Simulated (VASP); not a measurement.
# B2C: single point with PBE

Crystal: B2C.

```
CELL_PARAMETERS angstrom
-1.37078 1.37078 5.87970
1.37078 -1.37078 5.87970
1.37078 1.37078 -5.87970
ATOMIC_POSITIONS crystal
B 0.43518 0.93518 0.50000
B 0.06482 0.56482 0.50000
B 0.31482 0.31482 0.00000
B 0.68518 0.68518 0.00000
C 0.00000 0.00000 0.00000
C 0.75000 0.25000 0.50000
```

| Item | Value |
| --- | --- |
| Program | VASP 6.6.1 |
| Task | single point |
| Functional | PBE |
| Potentials or basis | VASP PAW PBE potentials, release 64 (B, C) |
| Cutoff | 520 eV |
| k mesh | 8 × 8 × 8 |
| Occupations | gaussian, width 0.2 eV |
| Spin | no spin polarisation |

The pressure is -0.2 GPa and the largest force is 0.011 eV/Å. The band gap on the k mesh is zero (bands 10 and 11 overlap by 5.71 eV).

Forces on the atoms (eV/Å):
```
B    0.000  0.000 -0.011
B    0.000  0.000  0.011
B    0.000  0.000  0.011
B    0.000  0.000 -0.011
C    0.000  0.000  0.000
C    0.000  0.000  0.000
```

Stress tensor (GPa, compression positive):
```
-0.41  0.00  0.00
 0.00 -0.41  0.00
 0.00  0.00  0.31
```

Levels at points of the mesh, in eV from the Fermi level:
| k point | band 6 | band 7 | band 8 | band 9 | band 10 | band 11 | band 12 | band 13 | band 14 | band 15 |
| --- | --- | --- | --- | --- | --- | --- | --- | --- | --- | --- |
| (0.00, 0.00, 0.00) | -3.38 | -3.05 | -3.05 | -2.55 | 3.42 | 4.54 | 4.54 | 5.44 | 6.38 | 6.94 |
| (0.50, 0.00, 0.00) | -5.59 | -2.91 | -1.98 | -1.89 | -0.50 | 1.04 | 3.42 | 8.30 | 8.31 | 8.50 |
| (0.50, 0.50, 0.00) | -7.12 | -4.15 | -4.15 | -3.85 | -3.85 | -1.73 | -1.73 | 5.21 | 5.21 | 9.66 |
| (0.50, 0.50, 0.50) | -3.76 | -2.51 | -2.51 | 1.39 | 1.39 | 3.73 | 3.73 | 5.94 | 5.94 | 6.77 |

Wall time 3 min on 1 thread of AMD EPYC 7R13 Processor (Zen 3) (shared host), peak memory 0.27 GiB.
